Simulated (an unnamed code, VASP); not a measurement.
Sn: VASP beside the unnamed code

```
Sn
1.0
     0.00000    3.27017    3.27017
     3.27017    0.00000    3.27017
     3.27017    3.27017    0.00000
Sn
2
Direct
  0.00000 0.00000 0.00000
  0.25000 0.25000 0.25000
```

Alike in both runs: task single point; functional PBEsol; k mesh 4 × 4 × 4; occupations gaussian, width 0.1 eV; no spin polarisation.

|  | VASP | unnamed code |
| --- | --- | --- |
| version | VASP 6.6.1 | unnamed code |
| potentials or method | VASP PAW PBE potentials, release 64 (Sn_d) | scalar-relativistic, plane waves, PAW |
| plane-wave cutoff (eV) | 520 | 420 |
| valence electrons in the cell | 28 | 28 |

```csv
,VASP,unnamed code,unnamed code less VASP
gap on the k mesh at the Fermi level (eV),none,none,-
pressure (GPa),0.6,0.6,+0.07
```

VASP's potentials were made for PBE, not for PBEsol. A gap of «none» marks a metal or a gap that the smearing closes. The functional is the same, so the differences come from potentials, cutoffs and numerics.

The k mesh is coarse, so the values compare programs but aren't converged.

Time and hardware:

- unnamed code: 2.2 s of wall time on 2 threads of an Intel Xeon at 2.5 GHz (Skylake/Cascade Lake), started by `dft run input.yaml --threads 2 --pin off --max-ram 5120MiB --backend cpu --events-out ev --progress --plain --runs-dir out`.

Each run was timed once on a shared host, so it is rough. A run may also have computed things that aren't shown. The unnamed code was a development build. These times show the scale of the cost.
